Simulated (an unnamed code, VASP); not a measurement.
One calculation of Sc3B2N, two programs

```
Sc B N
1.0
    -2.63483    2.63483    3.62698
     2.63483   -2.63483    3.62698
     2.63483    2.63483   -3.62698
Sc B N
3 2 1
Direct
  0.50000 0.00000 0.50000
  0.00000 0.50000 0.50000
  0.50000 0.50000 0.00000
  0.81135 0.81135 0.00000
  0.18865 0.18865 0.00000
  0.00000 0.00000 0.00000
```

Alike in both runs: functional PBE; k mesh 10 × 10 × 10; occupations gaussian, width 0.1 eV; no spin polarisation.

The unnamed code relaxed the structure, and its values are those at the end. VASP's run is a single point on that final structure, the one shown.

```csv
,VASP,unnamed code
version,VASP 6.6.1,unnamed code
potentials or method,"VASP PAW PBE potentials, release 64 (Sc_sv, B, N)","scalar-relativistic, plane waves, PAW"
plane-wave cutoff (eV),520,420
valence electrons in the cell,44,44
```

VASP gave:

```
gap on the k mesh at the Fermi level (eV) : none
pressure (GPa)                            : 0.1
```

Estimate the unnamed code's values.

gap on the k mesh at the Fermi level (eV): none; pressure (GPa): 0.0.

A gap of «none» marks a metal or a gap that the smearing closes. The functional is the same, so the differences come from potentials, cutoffs and numerics.

How long it took:

|  | unnamed code | VASP |
| --- | --- | --- |
| wall time | 44 s | not given |
| run on | 1 thread | 1 core |
| processor | Intel Xeon 6975P-C (Granite Rapids) | virtual AMD Turin |
| launch command | `dft run input.yaml --threads 1 --pin off --max-ram 2560MiB --backend cpu --events-out ev --progress --plain --runs-dir out` | `mpirun -np 1 vasp_std > vasp.out` |

Each time is that of a single run on a shared host, so it is rough. The unnamed code's time covers its whole relaxation, of 5 steps. The unnamed code was a development build.
